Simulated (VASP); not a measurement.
**LuB2Os2: single point with PBE**

Crystal: LuB2Os2.

```
CELL_PARAMETERS angstrom
0.00000 3.86482 0.00000
3.86482 0.00000 0.00000
1.93241 1.93241 -4.49055
ATOMIC_POSITIONS crystal
Os 0.74419 0.24402 0.51832
Os 0.25197 0.76315 0.50490
Lu 0.01575 0.99864 0.96525
B 0.41705 0.41025 0.23503
B 0.57031 0.62127 0.79878
```

* Program: VASP 6.6.1
* Task: single point
* Functional: PBE
* Potentials or basis: VASP PAW PBE potentials, release 64 (Os, Lu, B)
* Cutoff: 520 eV
* k mesh: 4 × 4 × 3
* Occupations: methfessel-paxton, width 0.15 eV
* Spin: no spin polarisation

```
Pressure      : -3.7 GPa
Largest force : 2.525 eV/Å
```

Forces in eV/Å, atoms in the order of the input:
```
Os   0.151  0.604  1.481
Os  -0.087 -0.690  0.666
Lu   0.820 -0.087 -2.387
B   -0.303 -0.850 -0.337
B   -0.580  1.022  0.576
```

Stress tensor (GPa, compression positive):
```
-6.55 -0.84 -1.41
-0.84 -5.73 -0.81
-1.41 -0.81  1.32
```

Levels at points of the mesh, in eV from the Fermi level:
```csv
k point,band 22,band 23,band 24,band 25,band 26,band 27
"(0.00, 0.00, 0.00)",-0.53,-0.04,0.12,0.73,1.45,3.33
"(0.50, 0.00, 0.00)",-1.74,-1.36,-0.75,0.31,1.92,3.52
"(0.00, 0.50, 0.00)",-1.63,-1.28,-0.98,0.54,1.51,3.77
"(0.50, 0.50, 0.00)",-1.64,-0.36,-0.33,0.10,0.43,3.33
```

Wall time 73 s on 1 thread of Intel(R) Xeon(R) Platinum 8259CL CPU @ 2.50GHz (Skylake/Cascade Lake), with other jobs on the host, peak memory 0.23 GiB.

Caveat: the k points lie up to 0.47 Å⁻¹ apart; spin-orbit coupling is left out, which moves the levels of the heavy elements; forces of over 1 eV/Å act on the atoms, so gaps and moduli don't describe the material at rest.
